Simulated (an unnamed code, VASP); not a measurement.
# Two plane-wave programs on PbF2

The input POSCAR:

```
PbF2
1.0
    0.0000000000      3.0003644987      3.0003644987
    3.0003644987      0.0000000000      3.0003644987
    3.0003644987      3.0003644987      0.0000000000
Pb F
1 2
Direct
    0.0000000000      0.0000000000      0.0000000000
    0.2500000000      0.2500000000      0.2500000000
    0.7500000000      0.7500000000      0.7500000000
```

INCAR.step1

```
PREC = Accurate
ENCUT = 520
ISMEAR = 0
SIGMA = 0.05
LREAL = False
LASPH = True
NELM = 80
NBANDS = 21
GGA = PE
ALGO = Normal
EDIFF = 1E-4
LWAVE = True
LCHARG = False
```

Contents of INCAR.step2:

```
PREC = Accurate
ENCUT = 520
EDIFF = 1E-7
ISMEAR = 0
SIGMA = 0.05
LREAL = False
LASPH = True
NELM = 80
ALGO = Normal
ISIF = 2
LWAVE = False
LCHARG = True
METAGGA = R2SCAN
LMIXTAU = True
LELF = True
LVHAR = True
NBANDS = 21
ISTART = 1
```

Contents of KPOINTS:

```
regular mesh
0
Gamma
  10 10 10
```

Input for the unnamed code:

```yaml
crystal:
  lattice:
    - [0.0, 3.0003645022, 3.0003645022]
    - [3.0003645022, 0.0, 3.0003645022]
    - [3.0003645022, 3.0003645022, 0.0]
  atoms:
    - { symbol: Pb, position: [0.0, 0.0, 0.0] }
    - { symbol: F, position: [0.25, 0.25, 0.25] }
    - { symbol: F, position: [0.75, 0.75, 0.75] }
basis:
  ecutwfc: 500
  ecutrho_ratio: 4
kpoints:
  mp_grid: { grid: [10, 10, 10] }
hamiltonian:
  xc: r2scan
scf:
  occupations: { method: gaussian, width: 0.05 }
output:
  forces: true
  stress: true
  eigenvalues: true
  populations: true
  write_density: true
  write_potential: true
  elf: true
  volumetric_format: npy
```

Alike in both runs: task single point; functional r2SCAN; k mesh 10 × 10 × 10; occupations gaussian, width 0.05 eV; no spin polarisation.

|  | VASP | unnamed code |
| --- | --- | --- |
| version | VASP 6.6.1 | unnamed code |
| potentials or method | VASP PAW PBE potentials, release 64 (Pb_d, F) | scalar-relativistic, plane waves, PAW |
| plane-wave cutoff (eV) | 520 | 500 |
| valence electrons in the cell | 28 | 28 |

|  | VASP | unnamed code | unnamed code less VASP |
| --- | --- | --- | --- |
| gap on the k mesh at the Fermi level (eV) | 4.95 | 4.95 | +0.001 |
| least direct gap on the mesh (eV) | 5.08 | 5.08 | -0.001 |
| pressure (GPa) | -2.9 | -2.8 | +0.11 |

VASP's potentials were made for PBE, not for r2SCAN.

Spin-orbit coupling is off throughout.

How long it took:

- unnamed code: 5.6 s of wall time on 2 threads of an Arm Neoverse V1, started by `dft run input.yaml --threads 2 --pin off --max-ram 2662MiB --backend cpu --events-out ev --progress --plain --runs-dir out`.

Each time is that of a single run on a shared host, so it is rough. A time includes anything else that the run computed. The unnamed code was a development build.
